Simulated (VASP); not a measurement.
Wanted: the native input for a VASP 6.6.1 run.

| Item | Value |
| --- | --- |
| Task | single point |
| Functional | PBEsol |
| Potentials or basis | VASP PAW PBE potentials, release 64 (B, As) |
| Cutoff | 500 eV |
| k mesh | 6 × 6 × 6 |
| Occupations | gaussian, width 0.05 eV |
| Spin | no spin polarisation |
| Dipole correction | no |
| Further INCAR settings | ALGO = Normal; EDIFF = 1e-06; NBANDS = 11 |

The structure of BAs lies in POSCAR:

```
BAs
1.0
    0.0000000000      2.3841832908      2.3841832908
    2.3841832908      0.0000000000      2.3841832908
    2.3841832908      2.3841832908      0.0000000000
B As
1 1
Direct
    0.0000000000      0.0000000000      0.0000000000
    0.2500000000      0.2500000000      0.2500000000
```

The input as run:

INCAR

```
SYSTEM = BAs
  PREC = Accurate
  ENCUT = 500
  EDIFF = 1E-6
  ISMEAR = 0
  SIGMA = 0.05
  LREAL = .FALSE.
  LASPH = .TRUE.
  NELM = 120
  ALGO = Normal
  ISIF = 2
  LWAVE = .FALSE.
  LCHARG = .FALSE.
  GGA = PS
  NBANDS = 11
  GGA_COMPAT = .FALSE.
```

KPOINTS

```
regular mesh
0
G
  6 6 6
  0 0 0
```

Potentials or basis: VASP PAW PBE potentials, release 64 (B, As).

Command:

```console
$ cat potpaw_PBE.64/B/POTCAR potpaw_PBE.64/As/POTCAR > POTCAR
$ mpirun -np 1 vasp_std > vasp.out
```

Results of the run:

- Pressure: 0.9 GPa
- Band gap on the k mesh: 1.18 eV (least direct gap 3.24 eV)

Caveat: the PAW data sets were made with another functional, which shifts forces and pressure a little.

It took 8.6 s on 1 thread of Intel Xeon 8259CL (shared host), peak memory 0.15 GiB.
